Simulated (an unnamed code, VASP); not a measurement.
## SiO2 in VASP and in the unnamed code

File INCAR:

```
PREC = Accurate
ENCUT = 600
EDIFF = 1E-7
ISMEAR = 0
SIGMA = 0.02
LREAL = False
LASPH = True
NELM = 100
ALGO = Normal
ISIF = 3
LWAVE = False
LCHARG = False
GGA = CA
IBRION = 2
NSW = 100
EDIFFG = -0.005
```

KPOINTS

```
regular mesh
0
Gamma
  8 8 8
```

File POSCAR:

```
SiO2
1.0
   -2.3740500000      2.3740500000      3.7440000000
    2.3740500000     -2.3740500000      3.7440000000
    2.3740500000      2.3740500000     -3.7440000000
Si O
2 4
Direct
    0.0000000000      0.0000000000      0.0000000000
    0.7500000000      0.2500000000      0.5000000000
    0.9983800000      0.6250000000      0.8733800000
    0.3750000000      0.2483800000      0.3733800000
    0.7516200000      0.1250000000      0.1266200000
    0.8750000000      0.0016200000      0.6266200000
```

Input for the unnamed code:

```yaml
crystal:
  lattice:
    - [-2.37405, 2.37405, 3.744]
    - [2.37405, -2.37405, 3.744]
    - [2.37405, 2.37405, -3.744]
  atoms:
    - { symbol: Si, position: [0.0, 0.0, 0.0] }
    - { symbol: Si, position: [0.75, 0.25, 0.5] }
    - { symbol: O, position: [0.99838, 0.625, 0.87338] }
    - { symbol: O, position: [0.375, 0.24838, 0.37338] }
    - { symbol: O, position: [0.75162, 0.125, 0.12662] }
    - { symbol: O, position: [0.875, 0.00162, 0.62662] }
basis:
  ecutwfc: 420
kpoints:
  mp_grid: { grid: [8, 8, 8] }
hamiltonian:
  xc: lda
scf:
  occupations: { method: gaussian, width: 0.02 }
output:
  forces: true
  stress: true
  eigenvalues: true
  write_density: true
  write_potential: true
  elf: true
  volumetric_format: npy
relax:
  adjacent_minimum: "off"
  f_tol: 0.005
  max_steps: 80
  cell: { stress_tol: 0.05 }
```

Alike in both runs: task relaxation of cell and atoms; functional LDA; k mesh 8 × 8 × 8; occupations gaussian, width 0.02 eV; no spin polarisation.

|  | VASP | unnamed code |
| --- | --- | --- |
| version | VASP 6.6.1 | unnamed code |
| potentials or method | VASP PAW LDA potentials, release 64 (Si, O) | scalar-relativistic, plane waves, PAW |
| plane-wave cutoff (eV) | 600 | 420 |
| valence electrons in the cell | 32 | 32 |

```csv
,VASP,unnamed code,unnamed code less VASP
"gap on the k mesh at the Fermi level, each at its own relaxed structure (eV)",5.76,5.76,+0.007
relaxed volume (Å³/atom),14.75,14.73,-0.015
relaxed length of the cell vector where the two differ most in proportion (Å),5.042,5.040,-0.0017
```

LDA's correlation is that of Perdew and Zunger in VASP and of Perdew and Wang (1992) in the unnamed code.

How long it took:

|  | VASP | unnamed code |
| --- | --- | --- |
| wall time | not given | 137 s |
| run on | 1 core | 2 threads |
| processor | Intel Xeon Platinum 8259CL (Skylake/Cascade Lake) | Intel Xeon at 2.5 GHz (Skylake/Cascade Lake) |
| launch command | `mpirun -np 1 vasp_std > vasp.out` | `dft run input.yaml --threads 2 --pin off --max-ram 5120MiB --backend cpu --events-out ev --progress --plain --runs-dir out` |

Each run was timed once on a shared host, so it is rough. The unnamed code's time covers its whole relaxation, of 12 steps. The unnamed code was a development build.
